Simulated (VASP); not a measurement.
# RaS (F-43m) in VASP: notebook, part 2 of 2

VASP 6.6.1.

### 3 Single point, PBE

INCAR

```
ALGO     = Normal         # electronic algorithm
EDIFF    = 1E-6           # SCF threshold, eV
ENCUT    = 520            # plane-wave cutoff, eV
GGA      = PE             # functional
ISIF     = 2              # what is computed and relaxed
ISMEAR   = 0              # smearing method
LASPH    = True           # aspherical terms in the spheres
LCHARG   = False          # write CHGCAR
LREAL    = False          # projectors in reciprocal space
LWAVE    = False          # write WAVECAR
NBANDS   = 15             # bands
NELM     = 100            # most SCF steps
PREC     = Accurate       # precision mode
SIGMA    = 0.1            # smearing width, eV
```

KPOINTS

```
k-points
0
Gamma
  4 4 4
```

POSCAR

```
RaS
1.0
    0.0000000000      3.6207347893      3.6207347893
    3.6207347893      0.0000000000      3.6207347893
    3.6207347893      3.6207347893      0.0000000000
Ra S
1 1
Direct
    0.0000000000      0.0000000000      0.0000000000
    0.2500000000      0.2500000000      0.2500000000
```

Potentials or basis: VASP PAW PBE potentials, release 64 (Ra_sv, S).

Command:

```
$ cat potpaw_PBE.64/Ra_sv/POTCAR potpaw_PBE.64/S/POTCAR > POTCAR
$ mpirun -np 1 vasp_std > vasp.out
```

OUTCAR:

```text
EDIFF = 1E-6
   ENCUT = 520
   GGA = PE
   ISIF = 2
   ISMEAR = 0
   LASPH = True
   LREAL = False
   NELM = 100
   PREC = Accurate

 ion  position               nearest neighbor table
   1  0.000  0.000  0.000-   2 3.14   2 3.14   2 3.14   2 3.14
   2  0.250  0.250  0.250-   1 3.14   1 3.14   1 3.14   1 3.14

  LATTYP: Found a face centered cubic cell.
 ALAT       =     7.2414695786

  Lattice vectors:

 A1 = (   0.0000000000,   3.6207347893,   3.6207347893)
 A2 = (   3.6207347893,   0.0000000000,   3.6207347893)
 A3 = (   3.6207347893,   3.6207347893,   0.0000000000)

Analysis of symmetry for initial positions (statically):
=====================================================================
 Subroutine PRICEL returns:
 Original cell was already a primitive cell.

 Routine SETGRP: Setting up the symmetry group for a
 face centered cubic supercell.

 Subroutine GETGRP returns: Found 24 space group operations
 (whereof 24 operations were pure point group operations)
 out of a pool of 48 trial point group operations.

The static configuration has the point symmetry T_d .

Analysis of symmetry for dynamics (positions and initial velocities):
=====================================================================
 Subroutine PRICEL returns:
 Original cell was already a primitive cell.

 Routine SETGRP: Setting up the symmetry group for a
 face centered cubic supercell.

 Subroutine GETGRP returns: Found 24 space group operations
 (whereof 24 operations were pure point group operations)
 out of a pool of 48 trial point group operations.

The dynamic configuration has the point symmetry T_d .

 Subroutine INISYM returns: Found 24 space group operations
 (whereof 24 operations are pure point group operations),
 and found     1 'primitive' translations

----------------------------------------------------------------------------------------

                                     Primitive cell

  volume of cell :      94.9336

  direct lattice vectors                    reciprocal lattice vectors
     0.000000000  3.620734789  3.620734789    -0.138093517  0.138093517  0.138093517
     3.620734789  0.000000000  3.620734789     0.138093517 -0.138093517  0.138093517
     3.620734789  3.620734789  0.000000000     0.138093517  0.138093517 -0.138093517

  length of vectors
     5.120492245  5.120492245  5.120492245     0.239184987  0.239184987  0.239184987

  position of ions in fractional coordinates (direct lattice)
     0.000000000  0.000000000  0.000000000
     0.250000000  0.250000000  0.250000000

  ion indices of the primitive-cell ions
   primitive index   ion index
                 1           1
                 2           2

----------------------------------------------------------------------------------------

 KPOINTS: k-points

Automatic generation of k-mesh.
 Grid dimensions read from file:
 generate k-points for:    4    4    4

 Generating k-lattice:

  Cartesian coordinates                     Fractional coordinates (reciprocal lattice)
    -0.034523379  0.034523379  0.034523379     0.250000000  0.000000000  0.000000000
     0.034523379 -0.034523379  0.034523379     0.000000000  0.250000000  0.000000000
     0.034523379  0.034523379 -0.034523379     0.000000000  0.000000000  0.250000000
[... 23 lines left out ...]
   number of dos      NEDOS =    301   number of ions     NIONS =      2
   total plane-waves  NPLWV =  64000
   dimension x,y,z NGX =    40 NGY =   40 NGZ =   40
   dimension x,y,z NGXF=    80 NGYF=   80 NGZF=   80
   ions per type =               1   1
   NGX,Y,Z   is equivalent  to a cutoff of  12.99, 12.99, 12.99 a.u.
   NGXF,Y,Z  is equivalent  to a cutoff of  25.97, 25.97, 25.97 a.u.
 SYSTEM =  unknown system
   PREC   = accura    normal or accurate (medium, high low for compatibility)
   ISTART =      0    job   : 0-new  1-cont  2-samecut
   ICHARG =      2    charge: 1-file 2-atom 10-const
   ISPIN  =      1    spin polarized calculation?
   LNONCOLLINEAR =      F non collinear calculations
   LSORBIT =      F    spin-orbit coupling
   LASPH  =      T    aspherical Exc in radial PAW
   ENCUT  =  520.0 eV  38.22 Ry    6.18 a.u.   9.52  9.52  9.52*2*pi/ulx,y,z
   NELM   =    100;   NELMIN=  2; NELMDL= -5     # of ELM steps
   EDIFF  = 0.1E-05   stopping-criterion for ELM
   LREAL  =      F    real-space projection
   EDIFFG = 0.1E-04   stopping-criterion for IOM
   NSW    =      0    number of steps for IOM
   IBRION =     -1    ionic relax: 0-MD 1-quasi-New 2-CG
   NFREE  =      0    steps in history (QN), initial steepest desc. (CG)
   ISIF   =      2    stress and relaxation
   ISYM   =      2    0-nonsym 1-usesym 2-fastsym
   POTIM  = 0.5000    time-step for ionic-motion
   TEBEG  =    0.0;   TEEND  =   0.0 temperature during run
   PSTRESS=    0.0 pullay stress
   NELECT =      16.0000    total number of electrons
   NUPDOWN=      -1.0000    fix difference up-down
   EMIN   =  10.00;   EMAX   =-10.00  energy-range for DOS
   EFERMI =   0.00;   METHOD = LEGACY
   ISMEAR =     0;   SIGMA  =   0.10  broadening in eV -4-tet -1-fermi 0-gaus
   EFERMI_NEDOS =   21; number of points for ismear=-14 and -15
   IALGO  =     38    algorithm
   IMIX   =      4    mixing-type and parameters
     AMIX     =   0.40;   BMIX     =  1.00
     AMIX_MAG =   1.60;   BMIX_MAG =  1.00
  volume/ion in A,a.u.               =      47.47       320.32
  Fermi-wavevector in a.u.,A,eV,Ry     =   0.904291  1.708862 11.126053  0.817742
  Thomas-Fermi vector in A             =   2.027720
   LORBIT       =      0    0 simple, 1 ext, 2 COOP (PROOUT), +10 PAW based schemes
   GGA     = PE    functional components
   LHFCALC =     F    Hartree Fock is set to
   AEXX    =    0.0000 exact exchange contribution
   IVDW    =     0    specifies the selected vdW correction
   LEPSILON=     F    determine dielectric tensor
   LRPA    =     F    only Hartree local field effects (RPA)
 non-spin polarized calculation
 Gauss-broadening in eV      SIGMA  =   0.10
  energy-cutoff  :      520.00
  volume of cell :       94.93
 maximum number of plane-waves:      2637
 NGX is ok and might be reduce to    40
   NGX = 19   NGY = 19   NGZ = 19

 number of electron      16.0000001 magnetization

 Free energy of the ion-electron system (eV)
  ---------------------------------------------------
  ext. energy  EPLUGINS =         0.00000000
  ---------------------------------------------------
  free energy    TOTEN  =        -8.93216395 eV

  energy without entropy =       -8.93216395  energy(sigma->0) =       -8.93216395

 E-fermi :   1.0604     XC(G=0):  -7.1817

 val. band max:        0.6076101478   @ k =   0.5000   0.5000   0.0000
 cond. band min:       2.7734351079   @ k =   0.0000   0.0000   0.0000
 fundamental gap:      2.1658249601
 Fermi energy:         1.0603930603

 k-point     1 :       0.0000    0.0000    0.0000
  band No.  band energies     occupation
      1     -27.5214      2.00000
      2      -9.3817      2.00000
      3      -9.2640      2.00000
      4      -9.2640      2.00000
      5      -9.2640      2.00000
      6      -0.0903      2.00000
      7      -0.0903      2.00000
      8      -0.0903      2.00000
      9       2.7734      0.00000
     10       5.9510      0.00000
     11       5.9510      0.00000
     12       7.3027      0.00000
     13       7.3027      0.00000
     14       7.3027      0.00000
[... 113 lines left out ...]
      2     -10.4960      2.00000
      3      -9.4529      2.00000
      4      -9.3952      2.00000
      5      -7.9389      2.00000
      6      -0.2049      2.00000
      7       0.1778      2.00000
      8       0.6075      2.00000
      9       4.1104      0.00000
     10       4.9252      0.00000
     11       6.7738      0.00000
     12       7.0643      0.00000
     13       8.0715      0.00000
     14       8.5635      0.00000
     15       8.6642      0.00000

------------------------ aborting loop because EDIFF is reached ----------------------------------------

  FORCE on cell =-STRESS in cart. coord.  units (eV):
  Direction    XX          YY          ZZ          XY          YZ          ZX
  --------------------------------------------------------------------------------------
  -------------------------------------------------------------------------------------
  Total       -0.0082477     -0.0082477     -0.0082477      0.0000000     -0.0000000      0.0000000
  in kB       -0.1391955     -0.1391955     -0.1391955      0.0000000     -0.0000000      0.0000000
  external PRESSURE =      -0.1391955 kB  Pullay stress =       0.0000000 kB

 VOLUME and BASIS-vectors are now :
 -----------------------------------------------------------------------------
  energy-cutoff  :      520.00
  volume of cell :       94.93
      direct lattice vectors                 reciprocal lattice vectors
     0.000000000  3.620734789  3.620734789    -0.138093517  0.138093517  0.138093517
     3.620734789  0.000000000  3.620734789     0.138093517 -0.138093517  0.138093517
     3.620734789  3.620734789  0.000000000     0.138093517  0.138093517 -0.138093517

 POSITION                                       TOTAL-FORCE (eV/Angst)
 -----------------------------------------------------------------------------------
      0.00000      0.00000      0.00000         0.000000      0.000000     -0.000000
      1.81037      1.81037      1.81037        -0.000000     -0.000000      0.000000
 -----------------------------------------------------------------------------------
    total drift:                                0.000000      0.000000      0.000000

  FREE ENERGIE OF THE ION-ELECTRON SYSTEM (eV)
  ---------------------------------------------------
  free  energy   TOTEN  =        -8.9321639513 eV

  energy  without entropy=       -8.9321639513  energy(sigma->0) =       -8.93216395
```

Run time: 12 s. Hardware: 1 thread of AMD EPYC 9R45 (Zen 5), shared host; peak memory 0.21 GiB.

Results:

| Item | Value |
| --- | --- |
| Free energy | -8.9322 eV |
| Pressure | 0.0 GPa |
| Band gap on the k mesh | 2.17 eV (least direct gap 2.86 eV) |

Caveat: spin-orbit coupling is left out, which moves the levels of the heavy elements.
